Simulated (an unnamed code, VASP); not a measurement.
## C in VASP and in the unnamed code

Contents of INCAR:

```
SYSTEM = C
ALGO     = Normal         ! electronic algorithm
EDIFF    = 1E-6           ! SCF threshold, eV
ENCUT    = 520            ! plane-wave cutoff, eV
GGA      = PE             ! functional
ISIF     = 2              ! what is computed and relaxed
ISMEAR   = 0              ! smearing method
LASPH    = .TRUE.         ! aspherical terms in the spheres
LCHARG   = .FALSE.        ! write CHGCAR
LREAL    = .FALSE.        ! projectors in reciprocal space
LWAVE    = .FALSE.        ! write WAVECAR
NBANDS   = 16             ! bands
NELM     = 60             ! most SCF steps
PREC     = Accurate       ! precision mode
SIGMA    = 0.1            ! smearing width, eV
```

The input KPOINTS:

```
k-points
0
G
  21 21 6
  0 0 0
```

File POSCAR:

```
C
1.0
    2.4171408359      0.0000000000      0.0000000000
   -1.2085704179      2.0933053684      0.0000000000
    0.0000000000      0.0000000000      6.4409940000
C
4
Direct
    0.0000000000      0.0000000000     -0.0368188513
    0.0000000000      0.0000000000      0.4631811487
    0.3333333333      0.6666666667      0.0418188513
    0.6666666667      0.3333333333      0.5418188513
```

Input for the unnamed code:

```yaml
crystal:
  lattice:
    - [2.4171408359, 0.0, 0.0]
    - [-1.2085704179, 2.0933053684, 0.0]
    - [0.0, 0.0, 6.440994]
  atoms:
    - { symbol: C, position: [0.0, 0.0, -0.0368188513] }
    - { symbol: C, position: [0.0, 0.0, 0.4631811487] }
    - { symbol: C, position: [0.3333333333, 0.6666666667, 0.0418188513] }
    - { symbol: C, position: [0.6666666667, 0.3333333333, 0.5418188513] }
basis:
  ecutwfc: 420
kpoints:
  mp_grid: { grid: [21, 21, 6] }
hamiltonian:
  xc: pbe
scf:
  occupations: { method: gaussian, width: 0.1 }
output:
  forces: true
  stress: true
  eigenvalues: true
```

Alike in both runs: task single point; functional PBE; k mesh 21 × 21 × 6; occupations gaussian, width 0.1 eV; no spin polarisation.

|  | VASP | unnamed code |
| --- | --- | --- |
| version | VASP 6.6.1 | unnamed code |
| potentials or method | VASP PAW PBE potentials, release 64 (C) | scalar-relativistic, plane waves, PAW |
| plane-wave cutoff (eV) | 520 | 420 |
| valence electrons in the cell | 16 | 16 |

The unnamed code gave:

| Property | Result |
| --- | --- |
| gap on the k mesh at the Fermi level (eV) | none |
| pressure (GPa) | 4.1 |
| traceless stress, the component that is largest in VASP (GPa) | -43.50 |
| rms of the force components (eV/Å) | 4.984 |

Task: Estimate VASP's values.

Result: gap on the k mesh at the Fermi level (eV): none; pressure (GPa): 4.6; traceless stress, the component that is largest in VASP (GPa): -43.91; rms of the force components (eV/Å): 4.960.

Atom by atom the forces differ by 0.024 eV/Å (rms over components). A gap of «none» marks a metal or a gap that the smearing closes. The functional is the same, so the differences come from potentials, cutoffs and numerics.

How long it took:

- unnamed code: 7.9 s of wall time on 1 thread (processor not recorded), started by `dft run input.yaml --threads 1 --pin off --max-ram 1331MiB --backend cpu --events-out ev --progress --plain --runs-dir out`.

Each run was timed once on a host shared with other jobs, which can slow it. A time includes anything else that the run computed. The unnamed code was a development build. These times show the scale of the cost.
